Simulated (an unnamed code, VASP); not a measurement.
One calculation of Ba, two programs

```xyz
1
Lattice="-2.3789 2.3789 2.3789 2.3789 -2.3789 2.3789 2.3789 2.3789 -2.3789" Properties=species:S:1:pos:R:3 pbc="T T T"
Ba    0.0000    0.0000    0.0000
```

Alike in both runs: task single point; functional LDA; k mesh 9 × 9 × 9; occupations fermi-dirac, width 0.1 eV; no spin polarisation.

```csv
,VASP,unnamed code
version,VASP 6.6.1,unnamed code
potentials or method,"VASP PAW LDA potentials, release 64 (Ba_sv), cutoff 520 eV","plane waves (500 eV) with PAW, scalar-relativistic"
valence electrons in the cell,10,10
```

```csv
,VASP,unnamed code,unnamed code less VASP
pressure (GPa),0.1,0.0,-0.09
```

LDA's correlation is that of Perdew and Zunger in VASP and of Perdew and Wang (1992) in the unnamed code.

Spin-orbit coupling is off throughout.

Time and hardware:

|  | VASP | unnamed code |
| --- | --- | --- |
| wall time | not given | 0.9 s |
| run on | 1 core | 2 threads |
| processor | Intel Xeon 8259CL | Arm Neoverse V1 |
| launch command | `mpirun -np 1 vasp_std > vasp.out` | `dft run input.yaml --threads 2 --pin off --max-ram 5120MiB --backend cpu --events-out ev --progress --plain --runs-dir out` |

Each run was timed once on a host shared with other jobs, which can slow it. A run may also have computed things that aren't shown. The unnamed code was a development build. These times show the scale of the cost.
